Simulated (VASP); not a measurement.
## GdN: single point with LDA+U

GdN:

```xyz
2
Lattice="0.0000 2.4995 2.4995 2.4995 0.0000 2.4995 2.4995 2.4995 0.0000" Properties=species:S:1:pos:R:3 pbc="T T T"
Gd    2.4995    2.4995    2.4995
N     0.0000    0.0000    0.0000
```

- Program: VASP 6.6.1
- Task: single point
- Functional: LDA
- Potentials or basis: VASP PAW PBE potentials, release 64 (Gd, N)
- Cutoff: 600 eV
- k mesh: 7 × 7 × 7
- Occupations: gaussian, width 0.05 eV
- Spin: collinear spin, ferromagnetic start
- Starting moments: [7.0, 0.0] μB
- Hubbard terms: Gd f U = 2.0 eV

```json
{
 "Pressure": "-9.6 GPa",
 "Band gap on the k mesh": "zero (filled and empty bands overlap)",
 "Net moment": "7.00 μB per cell",
 "Site moments": "Gd +6.85; N -0.08 μB",
 "Valence electrons inside the program's atomic spheres": "Gd 15.19; N 3.59"
}
```

Levels at points of the mesh, in eV from the Fermi level:
Spin up:
| k point | band 11 | band 12 | band 13 | band 14 | band 15 | band 16 | band 17 | band 18 | band 19 | band 20 |
| --- | --- | --- | --- | --- | --- | --- | --- | --- | --- | --- |
| (0.00, 0.00, 0.00) | -3.90 | -3.90 | 0.38 | 0.38 | 0.38 | 2.64 | 2.64 | 2.64 | 3.46 | 4.76 |
Spin down:
| k point | band 6 | band 7 | band 8 | band 9 | band 10 | band 11 |
| --- | --- | --- | --- | --- | --- | --- |
| (0.00, 0.00, 0.00) | -0.50 | -0.50 | -0.50 | 2.46 | 3.02 | 3.02 |

Eigenvalues of the final occupation matrices:
```csv
site,spin,trace,eigenvalues
site 1 f,1,6.92,0.99 0.99 0.99 0.99 0.99 0.99 0.99
site 1 f,2,0.08,0.00 0.01 0.01 0.01 0.02 0.02 0.02
```

Run time: 93 s on 1 thread of Intel Xeon 8481C, on a shared host, peak memory 0.18 GiB.

Caveat: the cell stands under tension; the PAW data sets were made with another functional, which shifts forces and pressure a little; spin-orbit coupling is left out, which moves the levels of the heavy elements; a cell with one magnetic atom can't hold antiferromagnetic order, which such compounds often take. The state reached can hang on the start; a lower one may exist.
